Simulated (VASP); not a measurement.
Write the native input for VASP 6.6.1 that does the following.

```yaml
Task: relaxation of the atoms
Functional: PBE
Potentials_or_basis: VASP PAW PBE potentials, release 64 (Si, N)
Cutoff: 520 eV
k_mesh: 6 × 6 × 6
Occupations: gaussian, width 0.02 eV
Spin: no spin polarisation
Dipole_correction: no
Further_INCAR_settings: ALGO = Normal; EDIFF = 1e-06; IBRION = 2; EDIFFG = -0.01; NSW = 50
```

The structure of Si3N4 lies in POSCAR:

```
Si3N4
1.0
   -3.3499602187      3.3499602187      3.3499602187
    3.3499602187     -3.3499602187      3.3499602187
    3.3499602187      3.3499602187     -3.3499602187
Si N
6 8
Direct
    0.2500000000      0.1250000000      0.8750000000
    0.8750000000      0.2500000000      0.1250000000
    0.7500000000      0.3750000000      0.6250000000
    0.6250000000      0.7500000000      0.3750000000
    0.1250000000      0.8750000000      0.2500000000
    0.3750000000      0.6250000000      0.7500000000
    0.5665675918      0.5665675918      0.5665675918
    0.4334324082      0.5000000000      0.0000000000
    0.5000000000      0.0000000000      0.9334324082
    0.0000000000      0.4334324082      0.5000000000
    0.9334324082      0.5000000000      0.0000000000
    0.0665675918      0.0665675918      0.0665675918
    0.0000000000      0.9334324082      0.5000000000
    0.5000000000      0.0000000000      0.4334324082
```

These files were run (other wordings do the same):

INCAR

```
PREC = Accurate
ENCUT = 520
EDIFF = 1E-6
ISMEAR = 0
SIGMA = 0.02
LREAL = F
LASPH = T
NELM = 80
ALGO = Normal
ISIF = 2
LWAVE = F
LCHARG = F
GGA = PE
IBRION = 2
NSW = 50
EDIFFG = -0.01
```

KPOINTS

```
Automatic mesh
0
Gamma
  6 6 6
```

Potentials or basis: VASP PAW PBE potentials, release 64 (Si, N).

Command:

```bash
$ cat potpaw_PBE.64/Si/POTCAR potpaw_PBE.64/N/POTCAR > POTCAR
$ mpirun -np 1 vasp_std > vasp.out
```

Results of the run:

```json
{
  "Energy gained by relaxing": "0.2 meV/atom",
  "Ionic steps": "4",
  "Pressure after relaxing": "-20.2 GPa",
  "Band gap on the k mesh": "3.42 eV (least direct gap 3.50 eV)"
}
```

Wall time 4.3 min on 1 thread of Oxide Virtual Turin-like Processor, on a shared host, peak memory 0.32 GiB.
